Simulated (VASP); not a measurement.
# Au in VASP: notebook

The runs below take Au through single point, with PBEsol.

All numbers are computed with VASP 6.6.1; they aren't measurements. Logs are shortened: lines on timing, memory, paths and dates and some standing lists are left out, and cuts for length are marked.

### Step 1. The cell of the first run

The cell holds a slab with vacuum, 5 atoms: a = 2.888 Å, b = 2.888 Å, c = 25.430 Å, α = 90.00°, β = 90.00°, γ = 120.00°.

### Step 2. Single point, PBEsol

File INCAR:

```
PREC     = Accurate       # precision mode
ENCUT    = 520            # plane-wave cutoff, eV
EDIFF    = 1E-6           # SCF threshold, eV
ISMEAR   = -1             # smearing method
SIGMA    = 0.1            # smearing width, eV
LREAL    = False          # projectors in reciprocal space
LASPH    = True           # aspherical terms in the spheres
NELM     = 100            # most SCF steps
ALGO     = Normal         # electronic algorithm
ISIF     = 2              # what is computed and relaxed
LWAVE    = False          # write WAVECAR
LCHARG   = False          # write CHGCAR
LDIPOL   = True         
IDIPOL   = 3            
DIPOL    = 0.5 0.5 0.500
GGA      = PS             # functional
NBANDS   = 36             # bands
```

File KPOINTS:

```
Automatic mesh
0
Gamma
  14 14 1
```

File POSCAR:

```
Au
1.0
    2.8875034118      0.0000000000      0.0000000000
   -1.4437517059      2.5006513081      0.0000000000
    0.0000000000      0.0000000000     25.4305000000
Au
5
Direct
    0.8333333330      0.1666666670      0.3145819657
    0.1666666670      0.8333333330      0.4072909826
    0.5000000000      0.5000000000      0.5000000000
    0.8333333330      0.1666666670      0.5927090174
    0.1666666670      0.8333333330      0.6854180343
```

Potentials or basis: VASP PAW PBE potentials, release 64 (Au).

Started as:

```sh
$ cat potpaw_PBE.64/Au/POTCAR > POTCAR
$ mpirun -np 1 vasp_std > vasp.out
```

OUTCAR:

```text
PREC = Accurate
   ENCUT = 520
   EDIFF = 1E-6
   ISMEAR = -1
   LREAL = False
   LASPH = True
   NELM = 100
   ISIF = 2
   GGA = PS

 ion  position               nearest neighbor table
   1  0.833  0.167  0.315-   2 2.89   2 2.89   2 2.89
   2  0.167  0.833  0.407-   1 2.89   1 2.89   1 2.89   3 2.89   3 2.89   3 2.89
   3  0.500  0.500  0.500-   2 2.89   4 2.89   4 2.89   2 2.89   2 2.89   4 2.89
   4  0.833  0.167  0.593-   5 2.89   5 2.89   5 2.89   3 2.89   3 2.89   3 2.89
   5  0.167  0.833  0.685-   4 2.89   4 2.89   4 2.89

  LATTYP: Found a hexagonal cell.
 ALAT       =     2.8875034118
 C/A-ratio  =     8.8070891609

  Lattice vectors:

 A1 = (   2.8875034118,   0.0000000000,   0.0000000000)
 A2 = (  -1.4437517059,   2.5006513081,   0.0000000000)
 A3 = (   0.0000000000,   0.0000000000,  25.4305000000)

Analysis of symmetry for initial positions (statically):
=====================================================================
 Subroutine PRICEL returns:
 Original cell was already a primitive cell.

 Routine SETGRP: Setting up the symmetry group for a
 hexagonal supercell.

 Subroutine GETGRP returns: Found 12 space group operations
 (whereof  4 operations were pure point group operations)
 out of a pool of 24 trial point group operations.

The static configuration has the point symmetry C_2h.
 The point group associated with its full space group is D_3d.

Analysis of symmetry for dynamics (positions and initial velocities):
=====================================================================
 Subroutine PRICEL returns:
 Original cell was already a primitive cell.

 Routine SETGRP: Setting up the symmetry group for a
 hexagonal supercell.

 Subroutine GETGRP returns: Found 12 space group operations
 (whereof  4 operations were pure point group operations)
 out of a pool of 24 trial point group operations.

The dynamic configuration has the point symmetry C_2h.
 The point group associated with its full space group is D_3d.

 Subroutine INISYM returns: Found 12 space group operations
 (whereof  4 operations are pure point group operations),
 and found     1 'primitive' translations

----------------------------------------------------------------------------------------

                                     Primitive cell

  volume of cell :     183.6245

  direct lattice vectors                    reciprocal lattice vectors
     2.887503412  0.000000000  0.000000000     0.346319937  0.199947909  0.000000000
    -1.443751706  2.500651308  0.000000000     0.000000000  0.399895818  0.000000000
     0.000000000  0.000000000 25.430500000     0.000000000  0.000000000  0.039322860

  length of vectors
     2.887503412  2.887503412 25.430500000     0.399895818  0.399895818  0.039322860

  position of ions in fractional coordinates (direct lattice)
     0.833333333  0.166666667  0.314581966
     0.166666667  0.833333333  0.407290983
     0.500000000  0.500000000  0.500000000
     0.833333333  0.166666667  0.592709017
     0.166666667  0.833333333  0.685418034

  ion indices of the primitive-cell ions
   primitive index   ion index
                 1           1
                 2           2
                 3           3
                 4           4
                 5           5

----------------------------------------------------------------------------------------

 KPOINTS: Automatic mesh

Automatic generation of k-mesh.
 Grid dimensions read from file:
 generate k-points for:   14   14    1

 Generating k-lattice:

  Cartesian coordinates                     Fractional coordinates (reciprocal lattice)
     0.024737138  0.014281993  0.000000000     0.071428571  0.000000000  0.000000000
     0.000000000  0.028563987  0.000000000     0.000000000  0.071428571  0.000000000
     0.000000000  0.000000000  0.039322860     0.000000000  0.000000000  1.000000000

  Length of vectors
     0.028563987  0.028563987  0.039322860

  Shift w.r.t. Gamma in fractional coordinates (k-lattice)
     0.000000000  0.000000000  0.000000000

 Subroutine IBZKPT returns following result:
 ===========================================

 Found     24 irreducible k-points:

 Following reciprocal coordinates:
            Coordinates               Weight
  0.000000  0.000000  0.000000      1.000000
  0.071429  0.000000  0.000000      6.000000
  0.142857  0.000000  0.000000      6.000000
  0.214286  0.000000  0.000000      6.000000
  0.285714  0.000000  0.000000      6.000000
  0.357143  0.000000  0.000000      6.000000
[... 16 lines left out ...]
  0.285714  0.285714  0.000000      6.000000
  0.357143  0.285714  0.000000      6.000000
   k-points           NKPTS =     24   k-points in BZ     NKDIM =     24   number of bands    NBANDS=     36
   number of dos      NEDOS =    301   number of ions     NIONS =      5
   total plane-waves  NPLWV = 110592
   dimension x,y,z NGX =    24 NGY =   24 NGZ =  192
   dimension x,y,z NGXF=    48 NGYF=   48 NGZF=  384
   ions per type =               5
   NGX,Y,Z   is equivalent  to a cutoff of  13.82, 13.82, 12.55 a.u.
   NGXF,Y,Z  is equivalent  to a cutoff of  27.64, 27.64, 25.10 a.u.
 SYSTEM =  unknown system
   PREC   = accura    normal or accurate (medium, high low for compatibility)
   ISTART =      0    job   : 0-new  1-cont  2-samecut
   ICHARG =      2    charge: 1-file 2-atom 10-const
   ISPIN  =      1    spin polarized calculation?
   LNONCOLLINEAR =      F non collinear calculations
   LSORBIT =      F    spin-orbit coupling
   LASPH  =      T    aspherical Exc in radial PAW
   ENCUT  =  520.0 eV  38.22 Ry    6.18 a.u.   5.37  5.37 47.28*2*pi/ulx,y,z
   NELM   =    100;   NELMIN=  2; NELMDL= -5     # of ELM steps
   EDIFF  = 0.1E-05   stopping-criterion for ELM
   LREAL  =      F    real-space projection
   EDIFFG = 0.1E-04   stopping-criterion for IOM
   NSW    =      0    number of steps for IOM
   IBRION =     -1    ionic relax: 0-MD 1-quasi-New 2-CG
   NFREE  =      0    steps in history (QN), initial steepest desc. (CG)
   ISIF   =      2    stress and relaxation
   ISYM   =      2    0-nonsym 1-usesym 2-fastsym
   POTIM  = 0.5000    time-step for ionic-motion
   TEBEG  =    0.0;   TEEND  =   0.0 temperature during run
   PSTRESS=    0.0 pullay stress
   NELECT =      55.0000    total number of electrons
   NUPDOWN=      -1.0000    fix difference up-down
   EMIN   =  10.00;   EMAX   =-10.00  energy-range for DOS
   EFERMI =   0.00;   METHOD = LEGACY
   ISMEAR =    -1;   SIGMA  =   0.10  broadening in eV -4-tet -1-fermi 0-gaus
   EFERMI_NEDOS =   21; number of points for ismear=-14 and -15
   IALGO  =     38    algorithm
   IMIX   =      4    mixing-type and parameters
     AMIX     =   0.40;   BMIX     =  1.00
     AMIX_MAG =   1.60;   BMIX_MAG =  1.00
  volume/ion in A,a.u.               =      36.72       247.83
  Fermi-wavevector in a.u.,A,eV,Ry     =   1.095348  2.069908 16.324103  1.199788
  Thomas-Fermi vector in A             =   2.231670
   LORBIT       =      0    0 simple, 1 ext, 2 COOP (PROOUT), +10 PAW based schemes
   GGA     = PS    functional components
   LHFCALC =     F    Hartree Fock is set to
   AEXX    =    0.0000 exact exchange contribution
   IVDW    =     0    specifies the selected vdW correction
   LEPSILON=     F    determine dielectric tensor
   LRPA    =     F    only Hartree local field effects (RPA)
 non-spin polarized calculation
  energy-cutoff  :      520.00
  volume of cell :      183.62
 maximum number of plane-waves:      5003
 NGX is ok and might be reduce to    24

 number of electron      55.0000008 magnetization

 dipolmoment           0.000000      0.000000      0.000000 electrons x Angstroem

 Free energy of the ion-electron system (eV)
  ---------------------------------------------------
  ext. energy  EPLUGINS =         0.00000000
  ---------------------------------------------------
  free energy    TOTEN  =       -18.74442328 eV

  energy without entropy =      -18.68572567  energy(sigma->0) =      -18.71507447

 E-fermi :   1.4001     XC(G=0):  -6.6026

 val. band max:        1.3275314823   @ k =   0.0714   0.0714   0.0000
 cond. band min:       1.4323583469   @ k =   0.0000   0.0000   0.0000
 fundamental gap:      0.1048268646
 Fermi energy:         1.4000560496

 k-point     1 :       0.0000    0.0000    0.0000
  band No.  band energies     occupation
      1      -8.1477      2.00000
      2      -7.3062      2.00000
      3      -6.2823      2.00000
      4      -5.7345      2.00000
      5      -5.7111      2.00000
      6      -3.2976      2.00000
[... 28 lines left out ...]
     35       8.1087      0.00000
     36       8.6046      0.00000

 k-point     2 :       0.0714    0.0000    0.0000
  band No.  band energies     occupation
      1      -7.9912      2.00000
      2      -7.1534      2.00000
      3      -6.1306      2.00000
      4      -5.5972      2.00000
      5      -5.5634      2.00000
      6      -3.3965      2.00000
[... 28 lines left out ...]
     35       8.2318      0.00000
     36       8.7074      0.00000

 k-point     3 :       0.1429    0.0000    0.0000
  band No.  band energies     occupation
      1      -7.5410      2.00000
      2      -6.7231      2.00000
      3      -5.7159      2.00000
      4      -5.2284      2.00000
      5      -5.1613      2.00000
      6      -3.7069      2.00000
[... 28 lines left out ...]
     35       8.6009      0.00000
     36       9.0150      0.00000
[... 742 lines left out ...]
 k-point    23 :       0.2857    0.2857    0.0000
  band No.  band energies     occupation
      1      -4.7080      2.00000
      2      -4.6940      2.00000
      3      -4.3498      2.00000
      4      -4.3441      2.00000
      5      -4.0084      2.00000
      6      -3.9510      2.00000
[... 28 lines left out ...]
     35       7.8356      0.00000
     36       8.2442      0.00000

 k-point    24 :       0.3571    0.2857    0.0000
  band No.  band energies     occupation
      1      -4.6642      2.00000
      2      -4.5697      2.00000
      3      -4.3887      2.00000
      4      -4.1496      2.00000
      5      -4.1327      2.00000
      6      -3.9362      2.00000
[... 28 lines left out ...]
     35       7.5965      0.00000
     36       8.3469      0.00000

------------------------ aborting loop because EDIFF is reached ----------------------------------------

 vacuum level on the upper side and lower side of the slab       (xc-potential included)        -0.008        -0.008

  FORCE on cell =-STRESS in cart. coord.  units (eV):
  Direction    XX          YY          ZZ          XY          YZ          ZX
  --------------------------------------------------------------------------------------
  -------------------------------------------------------------------------------------
  Total       -3.0864791     -3.0864791     -0.3118885      0.0000000      0.0000000      0.0000000
  in kB      -26.9304358    -26.9304358     -2.7213189      0.0000000      0.0000000      0.0000000
  external PRESSURE =     -18.8607302 kB  Pullay stress =       0.0000000 kB

 VOLUME and BASIS-vectors are now :
 -----------------------------------------------------------------------------
  energy-cutoff  :      520.00
  volume of cell :      183.62
      direct lattice vectors                 reciprocal lattice vectors
     2.887503412  0.000000000  0.000000000     0.346319937  0.199947909  0.000000000
    -1.443751706  2.500651308  0.000000000     0.000000000  0.399895818  0.000000000
     0.000000000  0.000000000 25.430500000     0.000000000  0.000000000  0.039322860

 POSITION                                       TOTAL-FORCE (eV/Angst)
 -----------------------------------------------------------------------------------
      2.16563      0.41678      7.99998        -0.000000      0.000000     -0.037018
     -0.72188      2.08388     10.35761         0.000000      0.000000      0.126116
      0.72188      1.25033     12.71525         0.000000     -0.000000     -0.000000
      2.16563      0.41678     15.07289        -0.000000      0.000000     -0.126116
     -0.72188      2.08388     17.43052         0.000000     -0.000000      0.037018
 -----------------------------------------------------------------------------------
    total drift:                               -0.000000     -0.000000      0.000000

  FREE ENERGIE OF THE ION-ELECTRON SYSTEM (eV)
  ---------------------------------------------------
  free  energy   TOTEN  =       -18.7444232768 eV

  energy  without entropy=      -18.6857256653  energy(sigma->0) =      -18.71507447

 vacuum level on the upper side and lower side of the slab         6.706         6.706
```

It took 3 min on 1 thread of Intel Xeon Platinum 8259CL at 2.50GHz (Skylake/Cascade Lake), shared host; peak memory 0.37 GiB.

What came out:

| Item | Value |
| --- | --- |
| Free energy | -18.7444 eV |
| Largest force | 0.126 eV/Å |
| Band gap on the k mesh | zero (an odd number of electrons rules out a gap without spin polarisation) |

Forces on the atoms (eV/Å):
```
Au   0.000  0.000 -0.037
Au   0.000  0.000  0.126
Au   0.000  0.000  0.000
Au   0.000  0.000 -0.126
Au   0.000  0.000  0.037
```

Caveat: the PAW data sets were made with another functional, which shifts forces and pressure a little; spin-orbit coupling is left out, which moves the levels of the heavy elements.

(Part 1 of 2 ends here.)

The gap in the log of VASP goes by the Fermi energy; the results here count the filled bands.